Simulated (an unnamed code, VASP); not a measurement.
## Ir2O in VASP and in the unnamed code

Contents of INCAR:

```
PREC = Accurate
ENCUT = 520
EDIFF = 1E-7
ISMEAR = 0
SIGMA = 0.1
LREAL = F
LASPH = T
NELM = 150
ALGO = Normal
ISIF = 2
LWAVE = F
LCHARG = F
ISPIN = 2
MAGMOM = 1 1 0
LORBIT = 11
LMAXMIX = 4
GGA = PE
NBANDS = 23
```

Contents of KPOINTS:

```
regular mesh
0
Gamma
  6 6 6
```

Contents of POSCAR:

```
Ir2O
1.0
    3.5410710800      0.0000000000      0.0000000000
   -1.7705355400      3.0666575100      0.0000000000
    0.0000000000      0.0000000000      3.6197613600
Ir O
2 1
Direct
    0.3333333300      0.6666666700      0.5000000000
    0.6666666700      0.3333333300      0.5000000000
    0.0000000000      0.0000000000      0.0000000000
```

Input for the unnamed code:

```yaml
crystal:
  lattice:
    - [3.54107108, 0.0, 0.0]
    - [-1.77053554, 3.06665751, 0.0]
    - [0.0, 0.0, 3.61976136]
  atoms:
    - { symbol: Ir, position: [0.33333333, 0.66666667, 0.5], spin: 1.0 }
    - { symbol: Ir, position: [0.66666667, 0.33333333, 0.5], spin: 1.0 }
    - { symbol: O, position: [0.0, 0.0, 0.0] }
basis:
  ecutwfc: 420
kpoints:
  mp_grid: { grid: [6, 6, 6] }
hamiltonian:
  xc: pbe
scf:
  occupations: { method: gaussian, width: 0.1 }
  lower_state_search: "off"
output:
  forces: true
  stress: true
  eigenvalues: true
  populations: true
magnetization:
  spin_polarized: true
```

Change from the starting cell: species swapped into the LaGa2 type (P6/mmm, No. 191).

Alike in both runs: task single point; functional PBE; k mesh 6 × 6 × 6; occupations gaussian, width 0.1 eV; collinear spin.

|  | VASP | unnamed code |
| --- | --- | --- |
| version | VASP 6.6.1 | unnamed code |
| potentials or method | VASP PAW PBE potentials, release 64 (Ir, O) | scalar-relativistic, plane waves, PAW |
| plane-wave cutoff (eV) | 520 | 420 |
| valence electrons in the cell | 24 | 40 |

|  | VASP | unnamed code | unnamed code less VASP |
| --- | --- | --- | --- |
| gap on the k mesh at the Fermi level (eV) | none | none | - |
| net moment per atom (μB) | 0.00 | 0.00 | 0.000 |

A gap of «none» marks a metal or a gap that the smearing closes. VASP's potentials hold 24 valence electrons a cell and the unnamed code's 40, so a difference there can come from the potentials and not from the codes. The unnamed code's warnings: seeded moment not kept.

Spin-orbit coupling is off throughout.

How long it took:

- unnamed code: 2.7 s of wall time on 1 thread of an Intel Xeon 6975P-C (Granite Rapids), started by `dft run input.yaml --threads 1 --pin off --max-ram 2560MiB --backend cpu --events-out ev --progress --plain --runs-dir out`.

Each time is that of a single run on a host shared with other jobs, which can slow it. A run may also have computed things that aren't shown. The unnamed code was a development build.
